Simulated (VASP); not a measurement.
# AlAu (R3m) in VASP: further runs

AlAu is run at these levels: LDA; tasks: single point, relaxation of the atoms.

Program: VASP 6.6.1. These are calculated values, not measurements. Logs are shortened: lines on timing, memory, paths and dates and some standing lists are left out, and cuts for length are marked.

**1. The cell of the first run**

The typed cell holds 2 atoms: a = 3.224 Å, b = 3.224 Å, c = 3.224 Å, α = 90.00°, β = 90.00°, γ = 90.00°.

**2. Single point, LDA**

Input file INCAR:

```
SYSTEM = AlAu
ALGO = Normal
EDIFF = 1E-6
ENCUT = 520
ISIF = 2
ISMEAR = 1
LASPH = .True.
LCHARG = .False.
LREAL = .False.
LWAVE = .False.
NBANDS = 14
NELM = 60
PREC = Accurate
SIGMA = 0.1
```

Input file KPOINTS:

```
k-points
0
Gamma
  5 5 5
  0 0 0
```

Input file POSCAR:

```
AlAu
1.0
    3.2239420000      0.0000000000      0.0000000000
    0.0000000000      3.2239420000      0.0000000000
    0.0000000000      0.0000000000      3.2239420000
Al Au
1 1
Direct
    0.0047550633     -0.0047550633      0.0047550633
    0.5045499367      0.4954500633      0.5045499367
```

Potentials or basis: VASP PAW LDA potentials, release 64 (Al, Au).

The run is started by

```bash
> cat potpaw_LDA.64/Al/POTCAR potpaw_LDA.64/Au/POTCAR > POTCAR
> mpirun -np 1 vasp_std > vasp.out
```

OUTCAR:

```text
SYSTEM = AlAu
   EDIFF = 1E-6
   ENCUT = 520
   ISIF = 2
   ISMEAR = 1
   LASPH = .True.
   LREAL = .False.
   NELM = 60
   PREC = Accurate

 ion  position               nearest neighbor table
   1  0.005  0.995  0.005-   2 2.79   2 2.79   2 2.79   2 2.79   2 2.79   2 2.79   2 2.79   2 2.79

   2  0.505  0.495  0.505-   1 2.79   1 2.79   1 2.79   1 2.79   1 2.79   1 2.79   1 2.79   1 2.79

  LATTYP: Found a simple cubic cell.
 ALAT       =     3.2239420000

  Lattice vectors:

 A1 = (   3.2239420000,   0.0000000000,   0.0000000000)
 A2 = (   0.0000000000,   3.2239420000,   0.0000000000)
 A3 = (   0.0000000000,   0.0000000000,   3.2239420000)

Analysis of symmetry for initial positions (statically):
=====================================================================
 Subroutine PRICEL returns:
 Original cell was already a primitive cell.

 Routine SETGRP: Setting up the symmetry group for a
 simple cubic supercell.

 Subroutine GETGRP returns: Found  6 space group operations
 (whereof  6 operations were pure point group operations)
 out of a pool of 48 trial point group operations.

The static configuration has the point symmetry C_3v.

Analysis of symmetry for dynamics (positions and initial velocities):
=====================================================================
 Subroutine PRICEL returns:
 Original cell was already a primitive cell.

 Routine SETGRP: Setting up the symmetry group for a
 simple cubic supercell.

 Subroutine GETGRP returns: Found  6 space group operations
 (whereof  6 operations were pure point group operations)
 out of a pool of 48 trial point group operations.

The dynamic configuration has the point symmetry C_3v.

 Subroutine INISYM returns: Found  6 space group operations
 (whereof  6 operations are pure point group operations),
 and found     1 'primitive' translations

----------------------------------------------------------------------------------------

                                     Primitive cell

  volume of cell :      33.5090

  direct lattice vectors                    reciprocal lattice vectors
     3.223942000  0.000000000  0.000000000     0.310179277  0.000000000  0.000000000
     0.000000000  3.223942000  0.000000000     0.000000000  0.310179277  0.000000000
     0.000000000  0.000000000  3.223942000     0.000000000  0.000000000  0.310179277

  length of vectors
     3.223942000  3.223942000  3.223942000     0.310179277  0.310179277  0.310179277

  position of ions in fractional coordinates (direct lattice)
     0.004755063  0.995244937  0.004755063
     0.504549937  0.495450063  0.504549937

  ion indices of the primitive-cell ions
   primitive index   ion index
                 1           1
                 2           2

----------------------------------------------------------------------------------------

 KPOINTS: k-points

Automatic generation of k-mesh.
 Grid dimensions read from file:
 generate k-points for:    5    5    5

 Generating k-lattice:

  Cartesian coordinates                     Fractional coordinates (reciprocal lattice)
     0.062035855  0.000000000  0.000000000     0.200000000  0.000000000  0.000000000
     0.000000000  0.062035855  0.000000000     0.000000000  0.200000000  0.000000000
     0.000000000  0.000000000  0.062035855     0.000000000  0.000000000  0.200000000

  Length of vectors
     0.062035855  0.062035855  0.062035855

  Shift w.r.t. Gamma in fractional coordinates (k-lattice)
     0.000000000  0.000000000  0.000000000

 Subroutine IBZKPT returns following result:
 ===========================================

 Found     19 irreducible k-points:

 Following reciprocal coordinates:
            Coordinates               Weight
  0.000000  0.000000  0.000000      1.000000
  0.200000  0.000000  0.000000      6.000000
  0.400000  0.000000  0.000000      6.000000
  0.200000  0.200000  0.000000      6.000000
  0.200000  0.000000  0.200000      6.000000
  0.400000  0.200000  0.000000     12.000000
[... 11 lines left out ...]
  0.400000  0.400000  0.400000      6.000000
  0.400000 -0.400000  0.400000      2.000000
   k-points           NKPTS =     19   k-points in BZ     NKDIM =     19   number of bands    NBANDS=     14
   number of dos      NEDOS =    301   number of ions     NIONS =      2
   total plane-waves  NPLWV =  13824
   dimension x,y,z NGX =    24 NGY =   24 NGZ =   24
   dimension x,y,z NGXF=    48 NGYF=   48 NGZF=   48
   ions per type =               1   1
   NGX,Y,Z   is equivalent  to a cutoff of  12.38, 12.38, 12.38 a.u.
   NGXF,Y,Z  is equivalent  to a cutoff of  24.75, 24.75, 24.75 a.u.
 SYSTEM =  AlAu
   PREC   = accura    normal or accurate (medium, high low for compatibility)
   ISTART =      0    job   : 0-new  1-cont  2-samecut
   ICHARG =      2    charge: 1-file 2-atom 10-const
   ISPIN  =      1    spin polarized calculation?
   LNONCOLLINEAR =      F non collinear calculations
   LSORBIT =      F    spin-orbit coupling
   LASPH  =      T    aspherical Exc in radial PAW
   ENCUT  =  520.0 eV  38.22 Ry    6.18 a.u.   5.99  5.99  5.99*2*pi/ulx,y,z
   NELM   =     60;   NELMIN=  2; NELMDL= -5     # of ELM steps
   EDIFF  = 0.1E-05   stopping-criterion for ELM
   LREAL  =      F    real-space projection
   EDIFFG = 0.1E-04   stopping-criterion for IOM
   NSW    =      0    number of steps for IOM
   IBRION =     -1    ionic relax: 0-MD 1-quasi-New 2-CG
   NFREE  =      0    steps in history (QN), initial steepest desc. (CG)
   ISIF   =      2    stress and relaxation
   ISYM   =      2    0-nonsym 1-usesym 2-fastsym
   POTIM  = 0.5000    time-step for ionic-motion
   TEBEG  =    0.0;   TEEND  =   0.0 temperature during run
   PSTRESS=    0.0 pullay stress
   NELECT =      14.0000    total number of electrons
   NUPDOWN=      -1.0000    fix difference up-down
   EMIN   =  10.00;   EMAX   =-10.00  energy-range for DOS
   EFERMI =   0.00;   METHOD = LEGACY
   ISMEAR =     1;   SIGMA  =   0.10  broadening in eV -4-tet -1-fermi 0-gaus
   EFERMI_NEDOS =   21; number of points for ismear=-14 and -15
   IALGO  =     38    algorithm
   IMIX   =      4    mixing-type and parameters
     AMIX     =   0.40;   BMIX     =  1.00
     AMIX_MAG =   1.60;   BMIX_MAG =  1.00
  volume/ion in A,a.u.               =      16.75       113.06
  Fermi-wavevector in a.u.,A,eV,Ry     =   1.223856  2.312752 20.379123  1.497823
  Thomas-Fermi vector in A             =   2.358952
   LORBIT       =      0    0 simple, 1 ext, 2 COOP (PROOUT), +10 PAW based schemes
   GGA     = CA    functional components
   LHFCALC =     F    Hartree Fock is set to
   AEXX    =    0.0000 exact exchange contribution
   IVDW    =     0    specifies the selected vdW correction
   LEPSILON=     F    determine dielectric tensor
   LRPA    =     F    only Hartree local field effects (RPA)
 non-spin polarized calculation
 Methfessel and Paxton  Order N= 1 SIGMA  =   0.10
  energy-cutoff  :      520.00
  volume of cell :       33.51
 maximum number of plane-waves:       912
 NGX is ok and might be reduce to    24
   NGX = 11   NGY = 11   NGZ = 11

 number of electron      14.0000000 magnetization

 Free energy of the ion-electron system (eV)
  ---------------------------------------------------
  ext. energy  EPLUGINS =         0.00000000
  ---------------------------------------------------
  free energy    TOTEN  =        -9.13037863 eV

  energy without entropy =       -9.12710157  energy(sigma->0) =       -9.12928628

 E-fermi :   9.2852     XC(G=0): -11.6896

 val. band max:        9.2586390503   @ k =   0.4000  -0.4000   0.2000
 cond. band min:       9.4160825641   @ k =   0.4000   0.4000   0.4000
 fundamental gap:      0.1574435138
 Fermi energy:         9.2852495317

 k-point     1 :       0.0000    0.0000    0.0000
  band No.  band energies     occupation
      1      -1.9306      2.00000
      2       2.8224      2.00000
      3       2.8224      2.00000
      4       4.7052      2.00000
      5       4.7052      2.00000
      6       4.7052      2.00000
      7      12.1641      0.00000
      8      12.1641      0.00000
      9      12.1641      0.00000
     10      15.8806      0.00000
     11      16.8460      0.00000
     12      16.8460      0.00000
     13      26.0393      0.00000
     14      26.0394      0.00000

 k-point     2 :       0.2000    0.0000    0.0000
  band No.  band energies     occupation
      1      -1.2904      2.00000
      2       2.9376      2.00000
      3       3.0211      2.00000
      4       4.3621      2.00000
      5       4.3621      2.00000
      6       4.7440      2.00000
      7       9.1012      2.02581
      8      13.1164      0.00000
      9      13.1164      0.00000
     10      16.2499      0.00000
     11      16.5947      0.00000
     12      20.3829      0.00000
     13      22.3150      0.00000
     14      22.3150      0.00000

 k-point     3 :       0.4000    0.0000    0.0000
  band No.  band energies     occupation
      1       0.4112      2.00000
      2       2.7063      2.00000
      3       3.1352      2.00000
      4       3.8908      2.00000
      5       3.8908      2.00000
      6       4.8080      2.00000
      7       6.4166      2.00000
      8      15.3495      0.00000
      9      15.4195      0.00000
     10      15.4195      0.00000
     11      17.6198      0.00000
     12      18.5786      0.00000
     13      18.5786      0.00000
     14      20.0075      0.00000

 k-point     4 :       0.2000    0.2000    0.0000
  band No.  band energies     occupation
      1      -0.6755      2.00000
      2       3.0159      2.00000
      3       3.2854      2.00000
      4       3.9865      2.00000
      5       4.3688      2.00000
      6       4.4686      2.00000
      7       9.8596     -0.00000
      8       9.9109     -0.00000
      9      13.9996      0.00000
     10      16.1693      0.00000
     11      19.3474      0.00000
     12      20.2552      0.00000
     13      20.6581      0.00000
     14      21.5929      0.00000

 k-point     5 :       0.2000    0.0000    0.2000
  band No.  band energies     occupation
      1      -0.6755      2.00000
      2       3.0159      2.00000
      3       3.2854      2.00000
      4       3.9865      2.00000
      5       4.3688      2.00000
      6       4.4686      2.00000
      7       9.8596     -0.00000
      8       9.9109     -0.00000
      9      13.9996      0.00000
     10      16.1693      0.00000
     11      19.3474      0.00000
[... 191 lines left out ...]
 k-point    17 :       0.4000   -0.4000    0.2000
  band No.  band energies     occupation
      1       1.6775      2.00000
      2       2.9831      2.00000
      3       3.2448      2.00000
      4       3.7579      2.00000
      5       5.0291      2.00000
      6       5.5721      2.00000
      7       8.0674      2.00000
      8       9.2586      1.43320
      9      11.3794      0.00000
     10      13.8967      0.00000
     11      16.3896      0.00000
     12      17.3723      0.00000
     13      20.3323      0.00000
     14      23.4055      0.00000

 k-point    18 :       0.4000    0.4000    0.4000
  band No.  band energies     occupation
      1       2.1187      2.00000
      2       2.5192      2.00000
      3       2.5192      2.00000
      4       5.1643      2.00000
      5       5.1643      2.00000
      6       7.0075      2.00000
      7       9.4161     -0.06900
      8      10.2863     -0.00000
      9      10.2863     -0.00000
     10      12.5375      0.00000
     11      13.9404      0.00000
     12      13.9404      0.00000
     13      16.3903      0.00000
     14      27.9517      0.00000

 k-point    19 :       0.4000   -0.4000    0.4000
  band No.  band energies     occupation
      1       2.1187      2.00000
      2       2.5192      2.00000
      3       2.5192      2.00000
      4       5.1643      2.00000
      5       5.1643      2.00000
      6       7.0075      2.00000
      7       9.4161     -0.06900
      8      10.2863     -0.00000
      9      10.2863     -0.00000
     10      12.5375      0.00000
     11      13.9404      0.00000
     12      13.9404      0.00000
     13      16.3903      0.00000
     14      27.9517      0.00000

------------------------ aborting loop because EDIFF is reached ----------------------------------------

  FORCE on cell =-STRESS in cart. coord.  units (eV):
  Direction    XX          YY          ZZ          XY          YZ          ZX
  --------------------------------------------------------------------------------------
  -------------------------------------------------------------------------------------
  Total       -1.2936920     -1.2936920     -1.2936920      0.0000146      0.0000146     -0.0000146
  in kB      -61.8557110    -61.8557110    -61.8557110      0.0006957      0.0006957     -0.0006957
  external PRESSURE =     -61.8557110 kB  Pullay stress =       0.0000000 kB

 VOLUME and BASIS-vectors are now :
 -----------------------------------------------------------------------------
  energy-cutoff  :      520.00
  volume of cell :       33.51
      direct lattice vectors                 reciprocal lattice vectors
     3.223942000  0.000000000  0.000000000     0.310179277  0.000000000  0.000000000
     0.000000000  3.223942000  0.000000000     0.000000000  0.310179277  0.000000000
     0.000000000  0.000000000  3.223942000     0.000000000  0.000000000  0.310179277

 POSITION                                       TOTAL-FORCE (eV/Angst)
 -----------------------------------------------------------------------------------
      0.01533      3.20861      0.01533        -0.000845      0.000845     -0.000845
      1.62664      1.59730      1.62664         0.000845     -0.000845      0.000845
 -----------------------------------------------------------------------------------
    total drift:                                0.000043     -0.000043      0.000043

  FREE ENERGIE OF THE ION-ELECTRON SYSTEM (eV)
  ---------------------------------------------------
  free  energy   TOTEN  =        -9.1303786321 eV

  energy  without entropy=       -9.1271015741  energy(sigma->0) =       -9.12928628
```

It took 5.3 s on 1 thread of AMD EPYC 7R13 (Zen 3), shared host; peak memory 0.1 GiB.

What came out:

| Property | Result |
| --- | --- |
| Free energy | -9.1304 eV |
| Pressure | -6.2 GPa |
| Band gap on the k mesh | zero (band 7 reaches 12.16 eV, above the bottom of band 8 at 8.93 eV) |

Levels at points of the mesh, in eV from the Fermi level:
```csv
k point,band 3,band 4,band 5,band 6,band 7,band 8,band 9,band 10,band 11,band 12
"(0.00, 0.00, 0.00)",-6.46,-4.58,-4.58,-4.58,2.88,2.88,2.88,6.60,7.56,7.56
```

Caveat: the k points lie up to 0.39 Å⁻¹ apart; spin-orbit coupling is left out, which moves the levels of the heavy elements.

**3. Relaxation of the atoms, LDA**

Input file INCAR:

```
  PREC = Accurate
  ENCUT = 520
  EDIFF = 1E-6
  ISMEAR = 1
  SIGMA = 0.1
  LREAL = False
  LASPH = True
  NELM = 100
  ALGO = Normal
  ISIF = 2
  LWAVE = False
  LCHARG = False
  IBRION = 2
  NSW = 100
  EDIFFG = -0.01
```

Input file KPOINTS:

```
Automatic mesh
0
Gamma
  5 5 5
```

Input file POSCAR:

```
AlAu
1.0
    3.2239420000      0.0000000000      0.0000000000
    0.0000000000      3.2239420000      0.0000000000
    0.0000000000      0.0000000000      3.2239420000
Al Au
1 1
Direct
    0.0093050000     -0.0093050000      0.0093050000
    0.5000000000      0.5000000000      0.5000000000
```

Potentials or basis: VASP PAW LDA potentials, release 64 (Al, Au).

The run is started by

```bash
> cat potpaw_LDA.64/Al/POTCAR potpaw_LDA.64/Au/POTCAR > POTCAR
> mpirun -np 1 vasp_std > vasp.out
```

OUTCAR:

```text
PREC = Accurate
   ENCUT = 520
   EDIFF = 1E-6
   ISMEAR = 1
   LREAL = False
   LASPH = True
   NELM = 100
   ISIF = 2
   IBRION = 2
   NSW = 100
   EDIFFG = -0.01

 ion  position               nearest neighbor table
   1  0.009  0.991  0.009-   2 2.74   2 2.78   2 2.78   2 2.78   2 2.81   2 2.81   2 2.81   2 2.84

   2  0.500  0.500  0.500-   1 2.74   1 2.78   1 2.78   1 2.78   1 2.81   1 2.81   1 2.81   1 2.84

  LATTYP: Found a simple cubic cell.
 ALAT       =     3.2239420000

  Lattice vectors:

 A1 = (   3.2239420000,   0.0000000000,   0.0000000000)
 A2 = (   0.0000000000,   3.2239420000,   0.0000000000)
 A3 = (   0.0000000000,   0.0000000000,   3.2239420000)

Analysis of symmetry for initial positions (statically):
[... 176 lines left out ...]
  -------------------------------------------------------------------------------------
  Total       -1.2733503     -1.2733503     -1.2733503     -0.0191490     -0.0191490      0.0191490
  in kB      -60.8831067    -60.8831067    -60.8831067     -0.9155765     -0.9155765      0.9155765
  external PRESSURE =     -60.8831067 kB  Pullay stress =       0.0000000 kB
[... 131 lines left out ...]
--------------------------------------- Ionic step        5  -------------------------------------------

 number of electron      14.0000000 magnetization

 Free energy of the ion-electron system (eV)
  ---------------------------------------------------
  ext. energy  EPLUGINS =         0.00000000
  ---------------------------------------------------
  free energy    TOTEN  =        -9.13037913 eV

  energy without entropy =       -9.12710355  energy(sigma->0) =       -9.12928727

 E-fermi :   9.2854     XC(G=0): -11.6896

 val. band max:        9.2588190878   @ k =   0.4000  -0.4000   0.2000
 cond. band min:       9.4156261852   @ k =   0.4000   0.4000   0.4000
 fundamental gap:      0.1568070974
 Fermi energy:         9.2854388180

 k-point     1 :       0.0000    0.0000    0.0000
  band No.  band energies     occupation
      1      -1.9307      2.00000
      2       2.8232      2.00000
      3       2.8232      2.00000
      4       4.7060      2.00000
      5       4.7060      2.00000
      6       4.7060      2.00000
      7      12.1638      0.00000
      8      12.1638      0.00000
      9      12.1638      0.00000
     10      15.8805      0.00000
     11      16.8459      0.00000
[... 279 lines left out ...]
  FREE ENERGIE OF THE ION-ELECTRON SYSTEM (eV)
  ---------------------------------------------------
  free  energy   TOTEN  =        -9.1303791263 eV

  energy  without entropy=       -9.1271035528  energy(sigma->0) =       -9.12928727

 reached required accuracy - stopping structural energy minimisation
```

It took 16 s on 1 thread of AMD EPYC 7R13 (Zen 3), shared host; peak memory 0.1 GiB.

Results:

| Item | Value |
| --- | --- |
| Free energy | -9.1304 eV |
| Energy gained by relaxing | 0.8 meV/atom |
| Ionic steps | 5 |
| Pressure after relaxing | -6.2 GPa |
| Band gap on the k mesh | zero (band 7 reaches 12.16 eV, above the bottom of band 8 at 8.93 eV) |

The path:
```tsv
step	energy change (eV)	largest force (eV/Å)	pressure (GPa)
1	0.0000	0.0660	-6.09
2	-0.0004	0.0568	-6.16
3	-0.0013	0.0326	-6.21
4	-0.0016	0.0142	-6.23
5	-0.0017	0.0009	-6.23
```

Final structure:
```yaml
crystal:
  lattice:
    - [3.22394, 0.00000, 0.00000]
    - [0.00000, 3.22394, 0.00000]
    - [0.00000, 0.00000, 3.22394]
  atoms:
    - { symbol: Al, position: [0.00464, 0.99536, 0.00464] }
    - { symbol: Au, position: [0.50466, 0.49534, 0.50466] }
```

Caveat: the k points lie up to 0.39 Å⁻¹ apart; spin-orbit coupling is left out, which moves the levels of the heavy elements.
